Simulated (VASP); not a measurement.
# CrO2 (P4_2/mnm) in VASP: a series of runs, part 2 of 2

VASP 6.6.1. The steps go on from the part before.

### 3 Single point, PBE+U, collinear spin, ferrimagnetic start (9.74 Å³/atom)

This run uses another cell than the first one, of 9.74 Å³/atom.

INCAR reads:

```
SYSTEM = CrO2
PREC = Accurate
ENCUT = 520
EDIFF = 1E-6
ISMEAR = 0
SIGMA = 0.05
LREAL = .FALSE.
LASPH = .TRUE.
NELM = 150
ALGO = Normal
ISIF = 2
LWAVE = .FALSE.
LCHARG = .FALSE.
ISPIN = 2
MAGMOM = 2.25 2.25 -0.28 -0.28 -0.28 -0.28
LORBIT = 11
LMAXMIX = 4
LDAU = .TRUE.
LDAUTYPE = 2
LDAUL = 2 -1
LDAUU = 3.7 0
LDAUJ = 0 0
LDAUPRINT = 1
GGA = PE
NBANDS = 37
```

KPOINTS reads:

```
Automatic mesh
0
G
  6 6 8
  0 0 0
```

POSCAR reads:

```
CrO2
1.0
    4.4450849935      0.0000000000      0.0000000000
    0.0000000000      4.4450849935      0.0000000000
    0.0000000000      0.0000000000      2.9574286639
Cr O
2 4
Direct
    0.0000000000      0.0000000000      0.0000000000
    0.5000000000      0.5000000000      0.5000000000
    0.3028560634      0.3028560634      0.0000000000
    0.1971439366      0.8028560634      0.5000000000
    0.6971439366      0.6971439366      0.0000000000
    0.8028560634      0.1971439366      0.5000000000
```

Potentials or basis: VASP PAW PBE potentials, release 64 (Cr_pv, O).

The run is started by

```sh
cat potpaw_PBE.64/Cr_pv/POTCAR potpaw_PBE.64/O/POTCAR > POTCAR
mpirun -np 1 vasp_std > vasp.out
```

Wall time 5.6 min (1 thread of Intel Xeon 8481C, shared host); peak memory 0.29 GiB.

The run converged. Its results:

```yaml
Free_energy: -44.3370 eV
Pressure: 5.5 GPa
Largest_force: 0.203 eV/Å
Band_gap_on_the_k_mesh: zero (filled and empty bands overlap)
Net_moment: 4.00 μB per cell
Site_moments: Cr +2.42; O -0.20 μB
Valence_electrons_inside_the_program's_atomic_spheres: Cr 10.76; O 5.04
```

Forces in eV/Å, atoms in the order of the input:
```
Cr   0.000  0.000  0.000
Cr   0.000  0.000  0.000
O   -0.144 -0.144  0.000
O    0.144 -0.144  0.000
O    0.144  0.144  0.000
O   -0.144  0.144  0.000
```

Stress tensor (GPa, compression positive):
```
5.06 0.00 0.00
0.00 5.06 0.00
0.00 0.00 6.48
```

Levels at points of the mesh, in eV from the Fermi level:
Spin up:
| k point | band 24 | band 25 | band 26 | band 27 | band 28 | band 29 |
| --- | --- | --- | --- | --- | --- | --- |
| (0.00, 0.00, 0.00) | -1.13 | -0.59 | -0.59 | 0.00 | 1.24 | 1.40 |
| (0.50, 0.00, 0.00) | -0.93 | -0.87 | -0.87 | 0.45 | 0.45 | 3.66 |
| (0.50, 0.50, 0.00) | -2.01 | -1.52 | -1.52 | 1.10 | 1.10 | 2.94 |
| (0.00, 0.00, 0.50) | -2.05 | 0.18 | 0.18 | 0.34 | 0.34 | 2.77 |
| (0.50, 0.00, 0.50) | -1.74 | -1.24 | -1.24 | 0.78 | 0.78 | 1.97 |
| (0.50, 0.50, 0.50) | -1.59 | -0.28 | -0.28 | 0.07 | 0.07 | 3.26 |
Spin down:
| k point | band 19 | band 20 | band 21 | band 22 | band 23 | band 24 | band 25 | band 26 |
| --- | --- | --- | --- | --- | --- | --- | --- | --- |
| (0.00, 0.00, 0.00) | -1.35 | -1.04 | -1.04 | -0.65 | 2.64 | 2.64 | 2.82 | 3.07 |
| (0.50, 0.00, 0.00) | -2.36 | -2.36 | -1.41 | -1.41 | 3.20 | 3.20 | 3.54 | 3.54 |
| (0.50, 0.50, 0.00) | -2.17 | -2.17 | -1.81 | -1.81 | 2.57 | 2.57 | 3.09 | 3.09 |
| (0.00, 0.00, 0.50) | -3.07 | -3.07 | -2.15 | -2.15 | 3.18 | 3.18 | 3.76 | 3.76 |
| (0.50, 0.00, 0.50) | -2.52 | -2.52 | -1.73 | -1.73 | 2.42 | 2.42 | 3.62 | 3.62 |
| (0.50, 0.50, 0.50) | -1.92 | -1.92 | -1.27 | -1.27 | 2.85 | 2.85 | 3.76 | 3.76 |

Eigenvalues of the final occupation matrices:
```csv
site,spin,trace,eigenvalues
site 1 d,1,3.17,0.39 0.43 0.53 0.87 0.95
site 1 d,2,0.81,0.06 0.08 0.09 0.29 0.30
site 2 d,1,3.17,0.39 0.43 0.53 0.87 0.95
site 2 d,2,0.81,0.06 0.08 0.09 0.29 0.30
```

Caveat: the cell stands under pressure.

### 4 Single point, PBE+U, collinear spin, ferrimagnetic start (10.14 Å³/atom)

This run uses another cell than the first one, of 10.14 Å³/atom.

INCAR reads:

```
SYSTEM = CrO2
ALGO = Normal
EDIFF = 1E-6
ENCUT = 520
GGA = PE
ISIF = 2
ISMEAR = 0
ISPIN = 2
LASPH = .TRUE.
LCHARG = .TRUE.
LDAU = .TRUE.
LDAUJ = 0 0
LDAUL = 2 -1
LDAUPRINT = 1
LDAUTYPE = 2
LDAUU = 3.7 0
LELF = .TRUE.
LMAXMIX = 4
LORBIT = 11
LREAL = .FALSE.
LVHAR = .TRUE.
LWAVE = .FALSE.
MAGMOM = 2.33 2.33 -0.31 -0.31 -0.31 -0.31
NBANDS = 37
NELM = 150
PREC = Accurate
SIGMA = 0.05
```

KPOINTS reads:

```
k-points
0
G
  6 6 8
  0 0 0
```

POSCAR reads:

```
CrO2
1.0
    4.5128675166      0.0000000000      0.0000000000
    0.0000000000      4.5128675166      0.0000000000
    0.0000000000      0.0000000000      2.9863681447
Cr O
2 4
Direct
    0.0000000000      0.0000000000      0.0000000000
    0.5000000000      0.5000000000      0.5000000000
    0.3036620913      0.3036620913      0.0000000000
    0.1963379087      0.8036620913      0.5000000000
    0.6963379087      0.6963379087      0.0000000000
    0.8036620913      0.1963379087      0.5000000000
```

The run is started by

```sh
cat potpaw_PBE.64/Cr_pv/POTCAR potpaw_PBE.64/O/POTCAR > POTCAR
mpirun -np 1 vasp_std > vasp.out
```

It took 2.2 min on 1 thread of AMD EPYC 9R45 (Zen 5), shared host; peak memory 0.27 GiB.

Results (log left out):

| Quantity | Value |
| --- | --- |
| Free energy | -44.3560 eV |
| Pressure | -2.4 GPa |
| Largest force | 0.174 eV/Å |
| Band gap on the k mesh | zero (filled and empty bands overlap) |
| Net moment | 4.00 μB per cell |
| Site moments | Cr +2.49; O -0.24 μB |
| Valence electrons inside the program's atomic spheres | Cr 10.67; O 5.01 |

Forces in eV/Å, atoms in the order of the input:
```
Cr   0.000  0.000  0.000
Cr   0.000  0.000  0.000
O   -0.123 -0.123  0.000
O    0.123 -0.123  0.000
O    0.123  0.123  0.000
O   -0.123  0.123  0.000
```

Stress tensor (GPa, compression positive):
```
-2.77  0.00  0.00
 0.00 -2.77  0.00
 0.00  0.00 -1.71
```

Levels at points of the mesh, in eV from the Fermi level:
Spin up:
```csv
k point,band 22,band 23,band 24,band 25,band 26,band 27,band 28,band 29,band 30,band 31
"(0.00, 0.00, 0.00)",-2.04,-1.42,-1.04,-0.49,-0.49,0.10,1.05,1.31,3.98,3.98
"(0.50, 0.00, 0.00)",-1.74,-0.87,-0.87,-0.83,-0.83,0.35,0.35,3.48,3.48,3.78
"(0.50, 0.50, 0.00)",-2.13,-1.87,-1.87,-1.39,-1.39,0.99,0.99,2.76,2.76,3.96
"(0.00, 0.00, 0.50)",-2.19,-2.03,-2.03,0.06,0.06,0.36,0.36,2.64,2.64,3.16
"(0.50, 0.00, 0.50)",-2.10,-1.76,-1.76,-1.09,-1.09,0.71,0.71,1.88,1.88,4.42
"(0.50, 0.50, 0.50)",-2.03,-1.57,-1.57,-0.19,-0.19,0.01,0.01,3.16,3.16,3.22
```
Spin down:
| k point | band 20 | band 21 | band 22 | band 23 | band 24 | band 25 |
| --- | --- | --- | --- | --- | --- | --- |
| (0.00, 0.00, 0.00) | -1.02 | -1.02 | -0.66 | 2.78 | 2.85 | 2.90 |
| (0.50, 0.00, 0.00) | -2.23 | -1.38 | -1.38 | 3.30 | 3.30 | 3.67 |
| (0.50, 0.50, 0.00) | -2.07 | -1.75 | -1.75 | 2.69 | 2.69 | 3.21 |
| (0.00, 0.00, 0.50) | -2.87 | -2.08 | -2.08 | 3.29 | 3.29 | 3.81 |
| (0.50, 0.00, 0.50) | -2.40 | -1.67 | -1.67 | 2.60 | 2.60 | 3.62 |
| (0.50, 0.50, 0.50) | -1.82 | -1.25 | -1.25 | 3.00 | 3.00 | 3.81 |

Eigenvalues of the final occupation matrices:
```tsv
site	spin	trace	eigenvalues
site 1 d	1	3.18	0.38 0.41 0.58 0.86 0.95
site 1 d	2	0.76	0.05 0.07 0.08 0.27 0.27
site 2 d	1	3.18	0.38 0.41 0.58 0.86 0.95
site 2 d	2	0.76	0.05 0.07 0.08 0.27 0.27
```

### 5 Single point, PBE+U, collinear spin, ferrimagnetic start (10.34 Å³/atom)

This run uses another cell than the first one, of 10.34 Å³/atom.

INCAR reads:

```
SYSTEM = CrO2
PREC = Accurate ; ENCUT = 520
EDIFF = 1E-6 ; ISMEAR = 0
SIGMA = 0.05 ; LREAL = .False.
LASPH = .True. ; NELM = 150
ALGO = Normal ; ISIF = 2
LWAVE = .False. ; LCHARG = .False.
ISPIN = 2 ; MAGMOM = 2.38 2.38 -0.33 -0.33 -0.33 -0.33
LORBIT = 11 ; LMAXMIX = 4
LDAU = .True. ; LDAUTYPE = 2
LDAUL = 2 -1 ; LDAUU = 3.7 0
LDAUJ = 0 0 ; LDAUPRINT = 1
GGA = PE ; NBANDS = 37
```

KPOINTS reads:

```
regular mesh
0
Gamma
  6 6 8
  0 0 0
```

POSCAR reads:

```
CrO2
1.0
    4.5470757751      0.0000000000      0.0000000000
    0.0000000000      4.5470757751      0.0000000000
    0.0000000000      0.0000000000      2.9992819722
Cr O
2 4
Direct
    0.0000000000      0.0000000000      0.0000000000
    0.5000000000      0.5000000000      0.5000000000
    0.3041430122      0.3041430122      0.0000000000
    0.1958569878      0.8041430122      0.5000000000
    0.6958569878      0.6958569878      0.0000000000
    0.8041430122      0.1958569878      0.5000000000
```

Potentials or basis: VASP PAW PBE potentials, release 64 (Cr_pv, O).

The run is started by

```sh
cat potpaw_PBE.64/Cr_pv/POTCAR potpaw_PBE.64/O/POTCAR > POTCAR
mpirun -np 1 vasp_std > vasp.out
```

OUTCAR:

```text
SYSTEM = CrO2
   PREC = Accurate
   ENCUT = 520
   EDIFF = 1E-6
   ISMEAR = 0
   LREAL = .False.
   LASPH = .True.
   NELM = 150
   ISIF = 2
   ISPIN = 2
   LORBIT = 11
   GGA = PE

 ion  position               nearest neighbor table
   1  0.000  0.000  0.000-   3 1.96   5 1.96   4 1.96   6 1.96   4 1.96   6 1.96
   2  0.500  0.500  0.500-   4 1.96   6 1.96   5 1.96   3 1.96   3 1.96   5 1.96
   3  0.304  0.304  0.000-   1 1.96   2 1.96   2 1.96
   4  0.196  0.804  0.500-   2 1.96   1 1.96   1 1.96
   5  0.696  0.696  0.000-   1 1.96   2 1.96   2 1.96
   6  0.804  0.196  0.500-   2 1.96   1 1.96   1 1.96

  LATTYP: Found a simple tetragonal cell.
 ALAT       =     4.5470757751
 C/A-ratio  =     0.6596067716

  Lattice vectors:

 A1 = (   4.5470757751,   0.0000000000,   0.0000000000)
[... 2183 lines left out ...]
      0.00000      0.00000      0.00000         0.000000      0.000000      0.000000
      2.27354      2.27354      1.49964         0.000000      0.000000      0.000000
      1.38296      1.38296      0.00000        -0.107391     -0.107391     -0.000000
      0.89058      3.65650      1.49964         0.107391     -0.107391      0.000000
      3.16411      3.16411      0.00000         0.107391      0.107391      0.000000
      3.65650      0.89058      1.49964        -0.107391      0.107391      0.000000
 -----------------------------------------------------------------------------------
    total drift:                                0.000000      0.000000     -0.000000

  FREE ENERGIE OF THE ION-ELECTRON SYSTEM (eV)
  ---------------------------------------------------
  free  energy   TOTEN  =       -44.3254246519 eV

  energy  without entropy=      -44.3239002653  energy(sigma->0) =      -44.32466246

 total charge

# of ion       s       p       d       tot
------------------------------------------
    1        0.339   6.400   3.888  10.627
    2        0.339   6.400   3.888  10.627
    3        1.569   3.431   0.000   5.001
    4        1.569   3.431   0.000   5.001
    5        1.569   3.431   0.000   5.001
    6        1.569   3.431   0.000   5.001
--------------------------------------------------
tot          6.957  26.524   7.776  41.256

 magnetization (x)

# of ion       s       p       d       tot
------------------------------------------
    1        0.030   0.034   2.459   2.523
    2        0.030   0.034   2.459   2.523
    3       -0.007  -0.245   0.000  -0.252
    4       -0.007  -0.245   0.000  -0.252
    5       -0.007  -0.245   0.000  -0.252
    6       -0.007  -0.245   0.000  -0.252
--------------------------------------------------
tot          0.032  -0.912   4.918   4.038
```

Wall time 2.3 min (1 thread of AMD EPYC 9R45 (Zen 5), shared host); peak memory 0.27 GiB.

What came out:

| Property | Result |
| --- | --- |
| Free energy | -44.3254 eV |
| Pressure | -5.4 GPa |
| Largest force | 0.152 eV/Å |
| Band gap on the k mesh | zero (filled and empty bands overlap) |
| Net moment | 4.00 μB per cell |
| Site moments | Cr +2.52; O -0.25 μB |
| Valence electrons inside the program's atomic spheres | Cr 10.63; O 5.00 |

Forces in eV/Å, atoms in the order of the input:
```
Cr   0.000  0.000  0.000
Cr   0.000  0.000  0.000
O   -0.107 -0.107  0.000
O    0.107 -0.107  0.000
O    0.107  0.107  0.000
O   -0.107  0.107  0.000
```

Eigenvalues of the final occupation matrices:
```
    site  spin  trace               eigenvalues
site 1 d     1   3.19  0.38 0.41 0.60 0.86 0.95
site 1 d     2   0.73  0.05 0.07 0.08 0.26 0.27
site 2 d     1   3.19  0.38 0.41 0.60 0.86 0.95
site 2 d     2   0.73  0.05 0.07 0.08 0.26 0.27
```

Caveat: the cell stands under tension.

### 6 Summary

```tsv
cell	gap on the mesh (eV)	pressure (GPa)	moment (μB)	largest force (eV/Å)
a = 4.410, b = 4.410, c = 2.943 Å, 6 atoms, atomic positions A	none	10.2	4.00	0.21
a = 4.445, b = 4.445, c = 2.957 Å, 6 atoms, atomic positions B	none	5.5	4.00	0.20
a = 4.513, b = 4.513, c = 2.986 Å, 6 atoms, atomic positions C	none	-2.4	4.00	0.17
a = 4.547, b = 4.547, c = 2.999 Å, 6 atoms, atomic positions D	none	-5.4	4.00	0.15
```

Alike in all rows: task single point; level PBE+U; potentials or basis VASP PAW PBE potentials, release 64 (Cr_pv, O); spin collinear, ferrimagnetic start; Cr d U = 3.7 eV; k mesh 6 × 6 × 8; cutoff (eV) 520; smearing gaussian 0.05 eV.

Caveats: the cell stands under pressure (at least some runs); the cell stands under tension (at least some runs).

Total energies depend on the potentials used, so only differences within one code and one set of settings carry meaning.
